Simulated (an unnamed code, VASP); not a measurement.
# CrNCl in VASP and in the unnamed code

Contents of INCAR:

```
SYSTEM = CrNCl
ALGO = Normal
EDIFF = 1E-6
ENCUT = 700
GGA = PE
GGA_COMPAT = .FALSE.
ISIF = 2
ISMEAR = 0
ISPIN = 2
LASPH = .TRUE.
LCHARG = .FALSE.
LMAXMIX = 4
LORBIT = 11
LREAL = .FALSE.
LWAVE = .FALSE.
MAGMOM = 3 0 0
NBANDS = 24
NELM = 200
PREC = Accurate
SIGMA = 0.1
```

Contents of KPOINTS:

```
k-points
0
G
  6 6 6
  0 0 0
```

Contents of POSCAR:

```
CrNCl
1.0
    3.7779928800      0.0000000000      0.0000000000
   -1.8889964400      3.2718378100      0.0000000000
    0.0000000000      0.0000000000      3.7040724900
Cr N Cl
1 1 1
Direct
    0.3333333300      0.6666666700      0.5000000000
    0.0000000000      0.0000000000      0.5000000000
    0.6666666700      0.3333333300      0.0000000000
```

Input for the unnamed code:

```yaml
crystal:
  lattice:
    - [3.77799288, 0.0, 0.0]
    - [-1.88899644, 3.27183781, 0.0]
    - [0.0, 0.0, 3.70407249]
  atoms:
    - { symbol: Cr, position: [0.33333333, 0.66666667, 0.5], spin: 3.0 }
    - { symbol: "N", position: [0.0, 0.0, 0.5] }
    - { symbol: Cl, position: [0.66666667, 0.33333333, 0.0] }
basis:
  ecutwfc: 420
kpoints:
  mp_grid: { grid: [6, 6, 6] }
hamiltonian:
  xc: pbe
scf:
  occupations: { method: gaussian, width: 0.1 }
  lower_state_search: "off"
output:
  forces: true
  stress: true
  eigenvalues: true
  populations: true
magnetization:
  spin_polarized: true
```

Change from the starting cell: species swapped into the CeNiAs type (P-6m2, No. 187).

Alike in both runs: task single point; functional PBE; k mesh 6 × 6 × 6; occupations gaussian, width 0.1 eV; collinear spin.

|  | VASP | unnamed code |
| --- | --- | --- |
| version | VASP 6.6.1 | unnamed code |
| potentials or method | VASP PAW PBE potentials, release 64 (Cr_sv, N, Cl) | scalar-relativistic, plane waves, PAW |
| plane-wave cutoff (eV) | 700 | 420 |
| valence electrons in the cell | 26 | 26 |

```tsv
	VASP	unnamed code	unnamed code less VASP
gap on the k mesh at the Fermi level (eV)	none	none	-
pressure (GPa)	-12.0	-11.7	+0.34
traceless stress, the component that is largest in VASP (GPa)	18.81	18.75	-0.063
net moment per atom (μB)	0.67	0.67	0.000
size of the moment on the site where the two differ most (μB)	0.86	1.01	+0.154
```

Site moments also hang on the region over which each program counts them. A gap of «none» marks a metal or a gap that the smearing closes.

Time and hardware:

- unnamed code: 12 s of wall time on 1 thread of an Intel Xeon at 2.5 GHz (Skylake/Cascade Lake), started by `dft run input.yaml --threads 1 --pin off --max-ram 2560MiB --backend cpu --events-out ev --progress --plain --runs-dir out`.

Each run was timed once on a host shared with other jobs, which can slow it. A time includes anything else that the run computed. The unnamed code was a development build. These times show the scale of the cost.
